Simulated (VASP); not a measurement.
Here is a VASP 6.6.1 calculation.

Contents of POSCAR:

```
Li
1.0
    0.0000000000      2.2350300000      2.2680600000
    2.2350300000      0.0000000000      2.2680600000
    2.2350300000      2.2350300000      0.0000000000
Li
1
Direct
    0.0000000000      0.0000000000      0.0000000000
```

INCAR.step1

```
ALGO = Normal ; EDIFF = 1E-5
ENCUT = 830 ; GGA = PE
GGA_COMPAT = F ; ISMEAR = 0
LASPH = T ; LCHARG = F
LREAL = F ; LWAVE = T
NBANDS = 8 ; NELM = 120
PREC = Accurate ; SIGMA = 0.15
```

File INCAR.step2:

```
ALGO = Normal ; EDIFF = 1E-6
ENCUT = 830 ; GGA_COMPAT = F
ISIF = 2 ; ISMEAR = 0
ISTART = 1 ; LASPH = T
LCHARG = T ; LELF = T
LMIXTAU = T ; LREAL = F
LVHAR = T ; LWAVE = F
METAGGA = R2SCAN ; NBANDS = 8
NELM = 120 ; PREC = Accurate
SIGMA = 0.15
```

KPOINTS

```
k-points
0
Gamma
  18 18 18
```

Potentials or basis: VASP PAW PBE potentials, release 64 (Li_sv).

Command:

```bash
$ cat potpaw_PBE.64/Li_sv/POTCAR > POTCAR
$ cp INCAR.step1 INCAR
$ mpirun -np 1 vasp_std > vasp.out
$ cp INCAR.step2 INCAR
$ mpirun -np 1 vasp_std > vasp.out
```

Q: Estimate the pressure.

A: -1.0 GPa.

Q: Predict the band gap on the k mesh.

A: Zero (an odd number of electrons rules out a gap without spin polarisation).

Caveat: the cell differs from its parent crystal (strain +0.015 along x and y, +0.030 along z); the PAW data sets were made with another functional, which shifts forces and pressure a little.

Cost: the r2SCAN single point behind this took 13 min (wall time) on one MPI rank of virtual AMD Turin. The host was shared, so the time is rough.
